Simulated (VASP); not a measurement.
Input of a VASP 6.6.1 run:

File INCAR:

```
  ALGO = Normal
  EDIFF = 1E-6
  ENCUT = 520
  ISIF = 2
  ISMEAR = -1
  LASPH = True
  LCHARG = True
  LELF = True
  LREAL = False
  LVHAR = True
  LWAVE = False
  NBANDS = 50
  NELM = 100
  PREC = Accurate
  SIGMA = 0.05
```

The input KPOINTS:

```
k-points
0
Gamma
  7 7 2
```

The input POSCAR:

```
GeSb4Te7
1.0
    4.2893002584      0.0000000000      0.0000000000
   -2.1446501292      3.7146429882      0.0000000000
    0.0000000000      0.0000000000     24.6377784500
Te Sb Ge
7 4 1
Direct
    0.0000000000      0.0000000000      0.2810217100
    0.0000000000      0.0000000000      0.0000000000
    0.3333333333      0.6666666667      0.5686057000
    0.6666666667      0.3333333333      0.4313943000
    0.0000000000      0.0000000000      0.7189782900
    0.6666666667      0.3333333333      0.1502681300
    0.3333333333      0.6666666667      0.8497318700
    0.6666666667      0.3333333333      0.6502485000
    0.3333333333      0.6666666667      0.0811013800
    0.3333333333      0.6666666667      0.3497515000
    0.6666666667      0.3333333333      0.9188986200
    0.0000000000      0.0000000000      0.5000000000
```

Potentials or basis: VASP PAW LDA potentials, release 64 (Te, Sb, Ge_d).

The run is started by

```console
$ cat potpaw_LDA.64/Te/POTCAR potpaw_LDA.64/Sb/POTCAR potpaw_LDA.64/Ge_d/POTCAR > POTCAR
$ mpirun -np 1 vasp_std > vasp.out
```

**Question.** Estimate the band gap on the k mesh.

**Answer.** 0.35 eV.

**Question.** Predict the pressure.

**Answer.** -2.6 GPa.

**Question.** What does it give for the largest force?

**Answer.** 0.077 eV/Å.

Stress tensor (GPa, compression positive):
```
-2.51  0.00  0.00
 0.00 -2.51  0.00
 0.00  0.00 -2.72
```

Caveat: spin-orbit coupling is left out, which moves the levels of the heavy elements. A k mesh can miss the band edges.

The LDA single point behind this (12 atoms in its input) took 9.3 min of wall time on one MPI rank of Intel Xeon Platinum 8375C (Ice Lake). The host was shared with other jobs, which can slow a run.
